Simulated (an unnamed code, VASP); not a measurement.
Two plane-wave programs on Be2CdF6

File INCAR:

```
SYSTEM = Be2CdF6
ALGO     = Normal         ! electronic algorithm
EDIFF    = 1E-7           ! SCF threshold, eV
EDIFFG   = -0.04          ! ionic threshold
ENCUT    = 600            ! plane-wave cutoff, eV
GGA      = PE             ! functional
IBRION   = 2              ! ionic algorithm
ISIF     = 3              ! what is computed and relaxed
ISMEAR   = 0              ! smearing method
LASPH    = .True.         ! aspherical terms in the spheres
LCHARG   = .False.        ! write CHGCAR
LREAL    = .False.        ! projectors in reciprocal space
LWAVE    = .False.        ! write WAVECAR
NELM     = 80             ! most SCF steps
NSW      = 90             ! ionic steps
PREC     = Accurate       ! precision mode
SIGMA    = 0.1            ! smearing width, eV
```

File KPOINTS:

```
k-points
0
Gamma
  4 4 4
  0 0 0
```

File POSCAR:

```
Be2CdF6
1.0
    0.0000000000      4.4046448500      4.4046448500
    4.4046448500      0.0000000000      4.4046448500
    4.4046448500      4.4046448500      0.0000000000
Be Cd F
2 1 6
Direct
    0.7500000000      0.7500000000      0.7500000000
    0.2500000000      0.2500000000      0.2500000000
    0.0000000000      0.0000000000      0.0000000000
    0.5000000000      0.0000000000      0.0000000000
    0.0000000000      0.5000000000      0.5000000000
    0.0000000000      0.5000000000      0.0000000000
    0.5000000000      0.0000000000      0.5000000000
    0.0000000000      0.0000000000      0.5000000000
    0.5000000000      0.5000000000      0.0000000000
```

Input for the unnamed code:

```yaml
crystal:
  lattice:
    - [0.0, 4.40464485, 4.40464485]
    - [4.40464485, 0.0, 4.40464485]
    - [4.40464485, 4.40464485, 0.0]
  atoms:
    - { symbol: Be, position: [0.75, 0.75, 0.75] }
    - { symbol: Be, position: [0.25, 0.25, 0.25] }
    - { symbol: Cd, position: [0.0, 0.0, 0.0] }
    - { symbol: F, position: [0.5, 0.0, 0.0] }
    - { symbol: F, position: [0.0, 0.5, 0.5] }
    - { symbol: F, position: [0.0, 0.5, 0.0] }
    - { symbol: F, position: [0.5, 0.0, 0.5] }
    - { symbol: F, position: [0.0, 0.0, 0.5] }
    - { symbol: F, position: [0.5, 0.5, 0.0] }
basis:
  ecutwfc: 420
kpoints:
  mp_grid: { grid: [4, 4, 4] }
hamiltonian:
  xc: pbe
scf:
  occupations: { method: gaussian, width: 0.1 }
  lower_state_search: "off"
output:
  forces: true
  stress: true
  eigenvalues: true
relax:
  adjacent_minimum: "off"
  f_tol: 0.04
  max_steps: 70
  cell: { stress_tol: 0.4 }
```

Change from the starting cell: ordered vacancies on the A sites of perovskite (Fm-3m, No. 225).

Alike in both runs: task relaxation of cell and atoms; functional PBE; k mesh 4 × 4 × 4; occupations gaussian, width 0.1 eV; no spin polarisation.

```csv
,VASP,unnamed code
version,VASP 6.6.1,unnamed code
potentials or method,"VASP PAW PBE potentials, release 64 (Be, Cd, F), cutoff 600 eV","scalar-relativistic, plane waves, PAW"
valence electrons in the cell,58,66
```

```csv
,VASP,unnamed code,unnamed code less VASP
"gap on the k mesh at the Fermi level, each at its own relaxed structure (eV)",3.20,3.26,+0.059
relaxed volume (Å³/atom),9.92,9.86,-0.056
relaxed cell length with the largest relative difference (Å),5.016,5.006,-0.0095
```

VASP's potentials hold 58 valence electrons a cell and the unnamed code's 66, so a difference there can come from the potentials and not from the codes.

Noted on VASP's run: the volume moved by over 15 %.

Time and hardware:

|  | unnamed code | VASP |
| --- | --- | --- |
| wall time | 23 s | not given |
| run on | 1 thread | 1 core |
| processor | Intel Xeon Platinum 8375C (Ice Lake) | Intel Xeon Platinum 8481C (Sapphire Rapids) |
| launch command | `dft run input.yaml --threads 1 --pin off --max-ram 2048MiB --backend cpu --events-out ev --progress --plain --runs-dir out` | `mpirun -np 1 vasp_std > vasp.out` |

Each time is that of a single run on a shared host, so it is rough. The unnamed code's time covers its whole relaxation, of 9 steps. The unnamed code was a development build. These times show the scale of the cost.
